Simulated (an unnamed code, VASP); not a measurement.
## ZnInP in VASP and in the unnamed code

The input INCAR:

```
PREC     = Accurate       # precision mode
ENCUT    = 600            # plane-wave cutoff, eV
EDIFF    = 1E-6           # SCF threshold, eV
ISMEAR   = 0              # smearing method
SIGMA    = 0.2            # smearing width, eV
LREAL    = F              # projectors in reciprocal space
LASPH    = T              # aspherical terms in the spheres
NELM     = 80             # most SCF steps
ALGO     = Normal         # electronic algorithm
ISIF     = 3              # what is computed and relaxed
LWAVE    = F              # write WAVECAR
LCHARG   = F              # write CHGCAR
GGA      = PE             # functional
IBRION   = 2              # ionic algorithm
NSW      = 80             # ionic steps
EDIFFG   = -0.025         # ionic threshold
```

Contents of KPOINTS:

```
Automatic mesh
0
Gamma
  6 4 4
```

The input POSCAR:

```
ZnInP
1.0
   -2.0121857105      3.4736221868      0.0718988891
   -0.0802699836      0.0535814437      4.9723875676
    6.0511401324      3.4820416864     -0.0614836812
Zn In P
2 2 2
Direct
    0.9826646982      0.4982849341      0.3269046750
    0.5175116180      0.4985687165      0.8314673063
    0.0201492654     -0.0041930987     -0.0016300717
    0.4778168229      0.0101916313      0.4995793545
    0.4997698786      0.5106284180      0.1709991626
    1.0020877168      0.4865193988      0.6726795733
```

Input for the unnamed code:

```yaml
crystal:
  lattice:
    - [-2.0121857105, 3.4736221868, 0.0718988891]
    - [-0.0802699836, 0.0535814437, 4.9723875676]
    - [6.0511401324, 3.4820416864, -0.0614836812]
  atoms:
    - { symbol: Zn, position: [0.9826646982, 0.4982849341, 0.326904675] }
    - { symbol: Zn, position: [0.517511618, 0.4985687165, 0.8314673063] }
    - { symbol: In, position: [0.0201492654, -0.0041930987, -0.0016300717] }
    - { symbol: In, position: [0.4778168229, 0.0101916313, 0.4995793545] }
    - { symbol: P, position: [0.4997698786, 0.510628418, 0.1709991626] }
    - { symbol: P, position: [1.0020877168, 0.4865193988, 0.6726795733] }
basis:
  ecutwfc: 420
kpoints:
  mp_grid: { grid: [6, 4, 4] }
hamiltonian:
  xc: pbe
scf:
  occupations: { method: gaussian, width: 0.2 }
  lower_state_search: "off"
output:
  forces: true
  stress: true
  eigenvalues: true
relax:
  adjacent_minimum: "off"
  f_tol: 0.025
  max_steps: 60
  cell: { stress_tol: 0.25 }
```

Change from the starting cell: cell x2, atoms moved at random (sigma 0.05 Å) and cell strained at random (1.5 %), then relaxed without symmetry.

Alike in both runs: task relaxation of cell and atoms; functional PBE; k mesh 6 × 4 × 4; occupations gaussian, width 0.2 eV; no spin polarisation.

|  | VASP | unnamed code |
| --- | --- | --- |
| version | VASP 6.6.1 | unnamed code |
| potentials or method | VASP PAW PBE potentials, release 64 (Zn, In_d, P), cutoff 600 eV | scalar-relativistic, plane waves, PAW |
| valence electrons in the cell | 60 | 60 |

The unnamed code gave:

```
gap on the k mesh at the Fermi level, each at its own relaxed structure (eV)  : none
relaxed volume (Å³/atom)                                                      : 22.92
relaxed length of the cell vector where the two differ most in proportion (Å) : 4.024
```

Task: Estimate VASP's values.

Result: gap on the k mesh at the Fermi level, each at its own relaxed structure (eV): none; relaxed volume (Å³/atom): 22.96; relaxed length of the cell vector where the two differ most in proportion (Å): 4.028.

A gap of «none» marks a metal or a gap that the smearing closes.

Time and hardware:

- unnamed code: 147 s of wall time on 1 thread of an Arm Neoverse V2, started by `dft run input.yaml --threads 1 --pin off --max-ram 2560MiB --backend cpu --events-out ev --progress --plain --runs-dir out`.

Each run was timed once on a shared host, so it is rough. The unnamed code's time covers its whole relaxation, of 6 steps. The unnamed code was a development build. These times show the scale of the cost.
